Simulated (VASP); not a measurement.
As:

```xyz
8
Lattice="5.4316 0.0000 0.0000 0.0000 5.4316 0.0000 0.0000 0.0000 5.4316" Properties=species:S:1:pos:R:3 pbc="T T T"
As    2.7158    2.7158    2.7158
As    0.0000    0.0000    0.0000
As    1.3579    0.0000    2.7158
As    2.7158    1.3579    0.0000
As    2.7158    4.0737    0.0000
As    4.0737    0.0000    2.7158
As    0.0000    2.7158    4.0737
As    0.0000    2.7158    1.3579
```

| Item | Value |
| --- | --- |
| Program | VASP 6.6.1 |
| Task | relaxation of cell and atoms |
| Functional | r2SCAN |
| Potentials or basis | VASP PAW PBE potentials, release 64 (As) |
| Cutoff | 600 eV |
| k mesh | 8 × 8 × 8 |
| Occupations | gaussian, width 0.1 eV |
| Spin | no spin polarisation |

At the start: pressure -2.4 GPa; volume 20.03 Å³/atom.

Question: How do energy, volume and symmetry change on relaxing?

Answer: Over 3 steps the energy falls by 5.0 meV/atom and the volume is 19.39 Å³/atom (-3.2 %); space group Pm-3n (No. 223, to 0.1 Å) before and after.

Step by step:
```csv
step,energy change (eV),largest force (eV/Å),pressure (GPa),volume (Å³)
1,0.0000,0.0000,-2.42,160.24
2,-0.0346,0.0000,0.95,153.34
3,-0.0398,0.0000,0.00,155.12
```

Final structure:
```
CELL_PARAMETERS angstrom
5.37305 0.00000 0.00000
0.00000 5.37305 0.00000
0.00000 0.00000 5.37305
ATOMIC_POSITIONS crystal
As 0.50000 0.50000 0.50000
As 0.00000 0.00000 0.00000
As 0.25000 0.00000 0.50000
As 0.50000 0.25000 0.00000
As 0.50000 0.75000 0.00000
As 0.75000 0.00000 0.50000
As 0.00000 0.50000 0.75000
As 0.00000 0.50000 0.25000
```

Caveat: the highest band is partly filled, so the run has too few bands; the PAW data sets were made with another functional, which shifts forces and pressure a little.

The r2SCAN cell relaxation behind this (8 atoms in its input) needed 11 min (wall time) on one MPI rank of Intel Xeon 6975P-C (Granite Rapids). The command was `mpirun -np 1 vasp_std > vasp.out`. The host was shared with other jobs.
